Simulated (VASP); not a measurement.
ZnCdSeS: single point with PBEsol

Crystal: ZnCdSeS.

```xyz
4
Lattice="2.8167 2.8167 0.0000 -2.8167 2.8167 0.0000 0.0000 0.0000 5.8006" Properties=species:S:1:pos:R:3 pbc="T T T"
Cd    2.7487    2.8715    5.6099
S    -1.3820    4.2167    1.4746
Se    1.2537    4.1402    4.3825
Zn    0.0150    2.9991    2.9280
```

```json
{
  "Program": "VASP 6.6.1",
  "Task": "single point",
  "Functional": "PBEsol",
  "Potentials or basis": "VASP PAW PBE potentials, release 64 (Cd, S, Se, Zn)",
  "Cutoff": "400 eV",
  "k mesh": "4 × 4 × 2",
  "Occupations": "fermi-dirac, width 0.05 eV",
  "Spin": "collinear spin",
  "Starting moments": "[1.0, 1.0, 1.0, 1.0] μB"
}
```

The pressure is 6.0 GPa, the largest force is 3.231 eV/Å and the band gap on the k mesh is 1.12 eV. The net moment is 0.00 μB per cell and the valence electrons inside the program's atomic spheres are Cd 10.48; S 3.67; Se 4.01; Zn 10.76.

Forces in eV/Å, atoms in the order of the input:
```
Cd   0.790 -0.236  3.124
S   -0.440  0.122  0.728
Se   0.600  1.432 -2.092
Zn  -0.951 -1.318 -1.760
```

Stress tensor (GPa, compression positive):
```
 7.26 -5.12  3.74
-5.12  6.46  1.09
 3.74  1.09  4.29
```

Levels at points of the mesh, in eV from the valence-band top:
Spin up:
| k point | band 15 | band 16 | band 17 | band 18 | band 19 | band 20 | band 21 | band 22 |
| --- | --- | --- | --- | --- | --- | --- | --- | --- |
| (0.00, 0.00, 0.00) | -2.09 | -0.25 | -0.04 | 0.00 | 1.12 | 3.02 | 3.87 | 5.94 |
| (0.50, 0.00, 0.00) | -2.79 | -2.13 | -1.11 | -0.72 | 3.92 | 4.40 | 5.69 | 5.76 |
| (0.00, 0.50, 0.00) | -2.84 | -2.49 | -0.89 | -0.62 | 3.71 | 4.71 | 5.76 | 6.27 |
| (0.50, 0.50, 0.00) | -2.55 | -2.31 | -2.08 | -2.00 | 2.30 | 3.36 | 3.45 | 4.04 |
| (0.00, 0.00, 0.50) | -1.47 | -1.32 | -1.11 | -0.83 | 3.20 | 3.83 | 4.06 | 4.72 |
| (0.50, 0.00, 0.50) | -1.19 | -0.99 | -0.69 | -0.63 | 2.20 | 3.00 | 5.89 | 6.00 |
| (0.00, 0.50, 0.50) | -1.52 | -1.10 | -0.74 | -0.53 | 2.50 | 2.93 | 5.80 | 6.29 |
| (0.50, 0.50, 0.50) | -2.83 | -2.76 | -2.65 | -2.31 | 4.36 | 4.77 | 5.50 | 5.93 |
Spin down:
```
           k point  band 15  band 16  band 17  band 18  band 19  band 20  band 21  band 22
(0.00, 0.00, 0.00)    -2.09    -0.25    -0.04     0.00     1.12     3.02     3.87     5.94
(0.50, 0.00, 0.00)    -2.79    -2.13    -1.11    -0.72     3.92     4.40     5.69     5.76
(0.00, 0.50, 0.00)    -2.84    -2.49    -0.89    -0.62     3.71     4.71     5.76     6.27
(0.50, 0.50, 0.00)    -2.55    -2.31    -2.08    -2.00     2.30     3.36     3.45     4.04
(0.00, 0.00, 0.50)    -1.47    -1.32    -1.11    -0.83     3.20     3.83     4.06     4.72
(0.50, 0.00, 0.50)    -1.19    -0.99    -0.69    -0.63     2.20     3.00     5.89     6.00
(0.00, 0.50, 0.50)    -1.52    -1.10    -0.74    -0.53     2.50     2.93     5.80     6.29
(0.50, 0.50, 0.50)    -2.83    -2.76    -2.65    -2.31     4.36     4.77     5.50     5.93
```

Run time: 62 s on 1 thread of Intel(R) Xeon(R) Platinum 8375C CPU @ 2.90GHz (Ice Lake) (shared host), peak memory 0.24 GiB.

Caveat: the k points lie up to 0.54 Å⁻¹ apart; the PAW data sets were made with another functional, which shifts forces and pressure a little.
